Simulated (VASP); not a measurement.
# SnSeBr (a cell with a defect) in VASP: single point with LDA

Aim: the single point of SnSeBr (a cell with a defect) with LDA.

All numbers are computed with VASP 6.6.1; they aren't measurements. Logs are shortened: lines on timing, memory, paths and dates and some standing lists are left out, and cuts for length are marked.

### 1 The cell of the first run

The cell holds a defect, 3 atoms: a = 3.811 Å, b = 3.811 Å, c = 6.136 Å, α = 90.00°, β = 90.00°, γ = 120.00°.

### 2 Single point, LDA

INCAR

```
SYSTEM = SnSeBr
PREC = Accurate
ENCUT = 400
EDIFF = 1E-6
ISMEAR = -1
SIGMA = 0.0272
LREAL = .False.
LASPH = .True.
NELM = 120
ALGO = Normal
ISIF = 2
LWAVE = .False.
LCHARG = .False.
NBANDS = 20
GGA_COMPAT = .False.
```

KPOINTS

```
regular mesh
0
Gamma
  6 6 4
  0 0 0
```

POSCAR

```
SnSeBr
1.0
    3.8110000000      0.0000000000      0.0000000000
   -1.9055000000      3.3004228138      0.0000000000
    0.0000000000      0.0000000000      6.1360000000
Sn Br Se
1 1 1
Direct
    0.0000000000      0.0000000000      0.0000000000
    0.3333333330      0.6666666670      0.2490000000
    0.6666666670      0.3333333330      0.7510000000
```

Potentials or basis: VASP PAW LDA potentials, release 64 (Sn_d, Br, Se).

On the command line:

```console
$ cat potpaw_LDA.64/Sn_d/POTCAR potpaw_LDA.64/Br/POTCAR potpaw_LDA.64/Se/POTCAR > POTCAR
$ mpirun -np 1 vasp_std > vasp.out
```

OUTCAR:

```text
SYSTEM = SnSeBr
   PREC = Accurate
   ENCUT = 400
   EDIFF = 1E-6
   ISMEAR = -1
   LREAL = .False.
   LASPH = .True.
   NELM = 120
   ISIF = 2

 ion  position               nearest neighbor table
   1  0.000  0.000  0.000-   2 2.68   3 2.68   2 2.68   3 2.68   3 2.68   2 2.68
   2  0.333  0.667  0.249-   1 2.68   1 2.68   1 2.68
   3  0.667  0.333  0.751-   1 2.68   1 2.68   1 2.68

  LATTYP: Found a hexagonal cell.
 ALAT       =     3.8110000000
 C/A-ratio  =     1.6100760955

  Lattice vectors:

 A1 = (   3.8110000000,   0.0000000000,   0.0000000000)
 A2 = (  -1.9055000000,   3.3004228138,   0.0000000000)
 A3 = (   0.0000000000,   0.0000000000,   6.1360000000)

Analysis of symmetry for initial positions (statically):
=====================================================================
 Subroutine PRICEL returns:
 Original cell was already a primitive cell.

 Routine SETGRP: Setting up the symmetry group for a
 hexagonal supercell.

 Subroutine GETGRP returns: Found  6 space group operations
 (whereof  6 operations were pure point group operations)
 out of a pool of 24 trial point group operations.

The static configuration has the point symmetry C_3v.

Analysis of symmetry for dynamics (positions and initial velocities):
=====================================================================
 Subroutine PRICEL returns:
 Original cell was already a primitive cell.

 Routine SETGRP: Setting up the symmetry group for a
 hexagonal supercell.

 Subroutine GETGRP returns: Found  6 space group operations
 (whereof  6 operations were pure point group operations)
 out of a pool of 24 trial point group operations.

The dynamic configuration has the point symmetry C_3v.

 Subroutine INISYM returns: Found  6 space group operations
 (whereof  6 operations are pure point group operations),
 and found     1 'primitive' translations

----------------------------------------------------------------------------------------

                                     Primitive cell

  volume of cell :      77.1781

  direct lattice vectors                    reciprocal lattice vectors
     3.811000000  0.000000000  0.000000000     0.262398321  0.151495741  0.000000000
    -1.905500000  3.300422814  0.000000000     0.000000000  0.302991482  0.000000000
     0.000000000  0.000000000  6.136000000     0.000000000  0.000000000  0.162972621

  length of vectors
     3.811000000  3.811000000  6.136000000     0.302991482  0.302991482  0.162972621

  position of ions in fractional coordinates (direct lattice)
     0.000000000  0.000000000  0.000000000
     0.333333333  0.666666667  0.249000000
     0.666666667  0.333333333  0.751000000

  ion indices of the primitive-cell ions
   primitive index   ion index
                 1           1
                 2           2
                 3           3

----------------------------------------------------------------------------------------

 KPOINTS: regular mesh

Automatic generation of k-mesh.
 Grid dimensions read from file:
 generate k-points for:    6    6    4

 Generating k-lattice:

  Cartesian coordinates                     Fractional coordinates (reciprocal lattice)
     0.043733053  0.025249290  0.000000000     0.166666667  0.000000000  0.000000000
     0.000000000  0.050498580  0.000000000     0.000000000  0.166666667  0.000000000
     0.000000000  0.000000000  0.040743155     0.000000000  0.000000000  0.250000000

  Length of vectors
     0.050498580  0.050498580  0.040743155

  Shift w.r.t. Gamma in fractional coordinates (k-lattice)
     0.000000000  0.000000000  0.000000000

 Subroutine IBZKPT returns following result:
 ===========================================

 Found     24 irreducible k-points:

 Following reciprocal coordinates:
            Coordinates               Weight
  0.000000  0.000000  0.000000      1.000000
  0.166667 -0.000000  0.000000      6.000000
  0.333333  0.000000  0.000000      6.000000
  0.500000  0.000000  0.000000      3.000000
  0.166667  0.166667  0.000000      6.000000
  0.333333  0.166667  0.000000     12.000000
[... 16 lines left out ...]
  0.333333  0.166667  0.500000     12.000000
  0.333333  0.333333  0.500000      2.000000
   k-points           NKPTS =     24   k-points in BZ     NKDIM =     24   number of bands    NBANDS=     20
   number of dos      NEDOS =    301   number of ions     NIONS =      3
   total plane-waves  NPLWV =  31360
   dimension x,y,z NGX =    28 NGY =   28 NGZ =   40
   dimension x,y,z NGXF=    56 NGYF=   56 NGZF=   80
   ions per type =               1   1   1
   NGX,Y,Z   is equivalent  to a cutoff of  12.21, 12.21, 10.84 a.u.
   NGXF,Y,Z  is equivalent  to a cutoff of  24.43, 24.43, 21.67 a.u.
 SYSTEM =  SnSeBr
   PREC   = accura    normal or accurate (medium, high low for compatibility)
   ISTART =      0    job   : 0-new  1-cont  2-samecut
   ICHARG =      2    charge: 1-file 2-atom 10-const
   ISPIN  =      1    spin polarized calculation?
   LNONCOLLINEAR =      F non collinear calculations
   LSORBIT =      F    spin-orbit coupling
   LASPH  =      T    aspherical Exc in radial PAW
   ENCUT  =  400.0 eV  29.40 Ry    5.42 a.u.   6.21  6.21 10.01*2*pi/ulx,y,z
   NELM   =    120;   NELMIN=  2; NELMDL= -5     # of ELM steps
   EDIFF  = 0.1E-05   stopping-criterion for ELM
   LREAL  =      F    real-space projection
   EDIFFG = 0.1E-04   stopping-criterion for IOM
   NSW    =      0    number of steps for IOM
   IBRION =     -1    ionic relax: 0-MD 1-quasi-New 2-CG
   NFREE  =      0    steps in history (QN), initial steepest desc. (CG)
   ISIF   =      2    stress and relaxation
   ISYM   =      2    0-nonsym 1-usesym 2-fastsym
   POTIM  = 0.5000    time-step for ionic-motion
   TEBEG  =    0.0;   TEEND  =   0.0 temperature during run
   PSTRESS=    0.0 pullay stress
   NELECT =      27.0000    total number of electrons
   NUPDOWN=      -1.0000    fix difference up-down
   EMIN   =  10.00;   EMAX   =-10.00  energy-range for DOS
   EFERMI =   0.00;   METHOD = LEGACY
   ISMEAR =    -1;   SIGMA  =   0.03  broadening in eV -4-tet -1-fermi 0-gaus
   EFERMI_NEDOS =   21; number of points for ismear=-14 and -15
   IALGO  =     38    algorithm
   IMIX   =      4    mixing-type and parameters
     AMIX     =   0.40;   BMIX     =  1.00
     AMIX_MAG =   1.60;   BMIX_MAG =  1.00
  volume/ion in A,a.u.               =      25.73       173.61
  Fermi-wavevector in a.u.,A,eV,Ry     =   1.153537  2.179868 18.104554  1.330647
  Thomas-Fermi vector in A             =   2.290180
   LORBIT       =      0    0 simple, 1 ext, 2 COOP (PROOUT), +10 PAW based schemes
   GGA     = CA    functional components
   LHFCALC =     F    Hartree Fock is set to
   AEXX    =    0.0000 exact exchange contribution
   IVDW    =     0    specifies the selected vdW correction
   LEPSILON=     F    determine dielectric tensor
   LRPA    =     F    only Hartree local field effects (RPA)
 non-spin polarized calculation
  energy-cutoff  :      400.00
  volume of cell :       77.18
 maximum number of plane-waves:      1422
 NGX is ok and might be reduce to    28
   NGX = 13   NGY = 13   NGZ = 21

 number of electron      27.0000012 magnetization

 Free energy of the ion-electron system (eV)
  ---------------------------------------------------
  ext. energy  EPLUGINS =         0.00000000
  ---------------------------------------------------
  free energy    TOTEN  =       -11.54226558 eV

  energy without entropy =      -11.53628983  energy(sigma->0) =      -11.53927771

 E-fermi :   5.2926     XC(G=0):  -9.7936

 val. band max:        5.1672939768   @ k =   0.0000   0.0000   0.2500
 cond. band min:       5.3072325693   @ k =   0.3333   0.1667   0.5000
 fundamental gap:      0.1399385926
 Fermi energy:         5.2926020066

 k-point     1 :       0.0000    0.0000    0.0000
  band No.  band energies     occupation
      1     -16.6345      2.00000
      2     -16.6345      2.00000
      3     -16.6002      2.00000
      4     -16.5713      2.00000
      5     -16.5713      2.00000
      6     -11.9995      2.00000
[... 12 lines left out ...]
     19      12.9439      0.00000
     20      12.9450      0.00000

 k-point     2 :       0.1667   -0.0000    0.0000
  band No.  band energies     occupation
      1     -16.6576      2.00000
      2     -16.6282      2.00000
      3     -16.5926      2.00000
      4     -16.5748      2.00000
      5     -16.5658      2.00000
      6     -11.8228      2.00000
[... 12 lines left out ...]
     19      12.1711      0.00000
     20      13.1888      0.00000

 k-point     3 :       0.3333    0.0000    0.0000
  band No.  band energies     occupation
      1     -16.7047      2.00000
      2     -16.6220      2.00000
      3     -16.5920      2.00000
      4     -16.5653      2.00000
      5     -16.5480      2.00000
      6     -11.4235      2.00000
[... 12 lines left out ...]
     19      12.4736      0.00000
     20      13.4792      0.00000

 k-point     4 :       0.5000    0.0000    0.0000
  band No.  band energies     occupation
      1     -16.7280      2.00000
      2     -16.6214      2.00000
      3     -16.5959      2.00000
      4     -16.5562      2.00000
      5     -16.5366      2.00000
      6     -11.1932      2.00000
[... 12 lines left out ...]
     19      13.2324      0.00000
     20      14.3258      0.00000

 k-point     5 :       0.1667    0.1667    0.0000
  band No.  band energies     occupation
      1     -16.6852      2.00000
      2     -16.6305      2.00000
      3     -16.5822      2.00000
      4     -16.5785      2.00000
      5     -16.5528      2.00000
      6     -11.5305      2.00000
[... 12 lines left out ...]
     19      10.9644      0.00000
     20      13.6591      0.00000
[... 353 lines left out ...]
      6     -11.1829      2.00000
[... 12 lines left out ...]
     19      13.4596      0.00000
     20      13.9919      0.00000

 k-point    22 :       0.1667    0.1667    0.5000
  band No.  band energies     occupation
      1     -16.6855      2.00000
      2     -16.6305      2.00000
      3     -16.5821      2.00000
      4     -16.5785      2.00000
      5     -16.5527      2.00000
      6     -11.5061      2.00000
[... 12 lines left out ...]
     19      11.8841      0.00000
     20      12.8465      0.00000

 k-point    23 :       0.3333    0.1667    0.5000
  band No.  band energies     occupation
      1     -16.7103      2.00000
      2     -16.6372      2.00000
      3     -16.5849      2.00000
      4     -16.5628      2.00000
      5     -16.5443      2.00000
      6     -11.1855      2.00000
[... 12 lines left out ...]
     19      12.2503      0.00000
     20      13.1288      0.00000

 k-point    24 :       0.3333    0.3333    0.5000
  band No.  band energies     occupation
      1     -16.6932      2.00000
      2     -16.6631      2.00000
      3     -16.5639      2.00000
      4     -16.5619      2.00000
      5     -16.5616      2.00000
      6     -11.0708      2.00000
[... 12 lines left out ...]
     19      12.4777      0.00000
     20      13.1147      0.00000

------------------------ aborting loop because EDIFF is reached ----------------------------------------

  FORCE on cell =-STRESS in cart. coord.  units (eV):
  Direction    XX          YY          ZZ          XY          YZ          ZX
  --------------------------------------------------------------------------------------
  -------------------------------------------------------------------------------------
  Total        3.8895892      3.8895892      3.9956897      0.0000000      0.0000000      0.0000000
  in kB       80.7458930     80.7458930     82.9484846      0.0000000      0.0000000      0.0000000
  external PRESSURE =      81.4800902 kB  Pullay stress =       0.0000000 kB

 VOLUME and BASIS-vectors are now :
 -----------------------------------------------------------------------------
  energy-cutoff  :      400.00
  volume of cell :       77.18
      direct lattice vectors                 reciprocal lattice vectors
     3.811000000  0.000000000  0.000000000     0.262398321  0.151495741  0.000000000
    -1.905500000  3.300422814  0.000000000     0.000000000  0.302991482  0.000000000
     0.000000000  0.000000000  6.136000000     0.000000000  0.000000000  0.162972621

 POSITION                                       TOTAL-FORCE (eV/Angst)
 -----------------------------------------------------------------------------------
      0.00000      0.00000      0.00000         0.000000     -0.000000     -2.278229
     -0.00000      2.20028      1.52786        -0.000000     -0.000000      2.543135
      1.90550      1.10014      4.60814         0.000000      0.000000     -0.264906
 -----------------------------------------------------------------------------------
    total drift:                                0.000001     -0.000000     -0.000424

  FREE ENERGIE OF THE ION-ELECTRON SYSTEM (eV)
  ---------------------------------------------------
  free  energy   TOTEN  =       -11.5422655830 eV

  energy  without entropy=      -11.5362898281  energy(sigma->0) =      -11.53927771
```

Wall time 47 s (1 thread of Intel Xeon 8259CL, shared host); peak memory 0.17 GiB.

Results:

* Free energy: -11.5423 eV
* Pressure: 8.1 GPa
* Largest force: 2.543 eV/Å

Forces in eV/Å, atoms in the order of the input:
```
Sn   0.000  0.000 -2.278
Br   0.000  0.000  2.543
Se   0.000  0.000 -0.265
```

Stress tensor (GPa, compression positive):
```
8.07 0.00 0.00
0.00 8.07 0.00
0.00 0.00 8.29
```

Caveat: spin-orbit coupling is left out, which moves the levels of the heavy elements; an odd number of electrons without spin polarisation forces a metal; a magnetic or distorted state may lie lower.
